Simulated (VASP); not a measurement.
Wanted: the native input for a VASP 6.6.1 run.

```
Task                   : single point
Functional             : PBE
Potentials or basis    : VASP PAW PBE potentials, release 64 (Zr_sv, Al, N)
Cutoff                 : 520 eV
k mesh                 : 12 × 12 × 12
Occupations            : gaussian, width 0.1 eV
Spin                   : no spin polarisation
Dipole correction      : no
Further INCAR settings : ALGO = Normal; EDIFF = 1e-06; NBANDS = 40
```

The structure of Zr3AlN4 lies in POSCAR:

```
Zr3AlN4
1.0
   -2.2628503312      2.2628503312      4.4750168130
    2.2628503312     -2.2628503312      4.4750168130
    2.2628503312      2.2628503312     -4.4750168130
Zr Al N
3 1 4
Direct
    0.2500000000      0.7500000000      0.5000000000
    0.7500000000      0.2500000000      0.5000000000
    0.0000000000      0.0000000000      0.0000000000
    0.5000000000      0.5000000000      0.0000000000
    0.5000000000      0.0000000000      0.5000000000
    0.0000000000      0.5000000000      0.5000000000
    0.2740056473      0.2740056473      0.0000000000
    0.7259943527      0.7259943527      0.0000000000
```

The input as run:

INCAR

```
SYSTEM = Zr3AlN4
ALGO = Normal
EDIFF = 1E-6
ENCUT = 520
GGA = PE
ISIF = 2
ISMEAR = 0
LASPH = .True.
LCHARG = .False.
LREAL = .False.
LWAVE = .False.
NBANDS = 40
NELM = 100
PREC = Accurate
SIGMA = 0.1
```

KPOINTS

```
k-points
0
Gamma
  12 12 12
  0 0 0
```

Potentials or basis: VASP PAW PBE potentials, release 64 (Zr_sv, Al, N).

Run with:

```bash
$ cat potpaw_PBE.64/Zr_sv/POTCAR potpaw_PBE.64/Al/POTCAR potpaw_PBE.64/N/POTCAR > POTCAR
$ mpirun -np 1 vasp_std > vasp.out
```

It gave:

| Property | Result |
| --- | --- |
| Pressure | 0.2 GPa |
| Largest force | 0.012 eV/Å |
| Band gap on the k mesh | zero (an odd number of electrons rules out a gap without spin polarisation) |

Caveat: an odd number of electrons without spin polarisation forces a metal; a magnetic or distorted state may lie lower.

Wall time 15 min on 1 thread of Intel(R) Xeon(R) Platinum 8259CL CPU @ 2.50GHz (Skylake/Cascade Lake) (shared host), peak memory 0.61 GiB.
